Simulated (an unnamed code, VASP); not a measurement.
**Two plane-wave programs on TeS2F2**

```
Te S F
1.0
     4.19902    0.00000    0.00000
    -2.09951    3.63645    0.00000
     0.00000    0.00000    8.42055
Te S F
1 2 2
Direct
  0.00000 0.00000 0.00000
  0.00000 0.00000 0.26112
  0.00000 0.00000 0.73888
  0.33333 0.66667 0.00000
  0.66667 0.33333 0.00000
```

Alike in both runs: task relaxation of cell and atoms; functional PBE; k mesh 12 × 12 × 4; occupations gaussian, width 0.02 eV; no spin polarisation.

```csv
,VASP,unnamed code
version,VASP 6.6.1,unnamed code
potentials or method,"VASP PAW PBE potentials, release 64 (Te, S, F), cutoff 600 eV","scalar-relativistic, plane waves, PAW"
valence electrons in the cell,32,42
```

```csv
,VASP,unnamed code,unnamed code less VASP
relaxed volume (Å³/atom),21.03,25.69,+4.653
relaxed length of the cell vector where the two differ most in proportion (Å),6.952,8.414,+1.4614
```

One of these differences is far larger than is usual between the two programs; its cause wasn't traced. VASP's potentials hold 32 valence electrons a cell and the unnamed code's 42, so a difference there can come from the potentials and not from the codes.

Spin-orbit coupling is off throughout. Noted on VASP's run: the volume moved by over 15 %.

Cost of the runs:

- unnamed code: 31 s of wall time on 1 thread of an Arm Neoverse V2, started by `dft run input.yaml --threads 1 --pin off --max-ram 2560MiB --backend cpu --events-out ev --progress --plain --runs-dir out`.

Each run was timed once on a shared host, so it is rough. The unnamed code's time covers its whole relaxation, of 3 steps. The unnamed code was a development build.
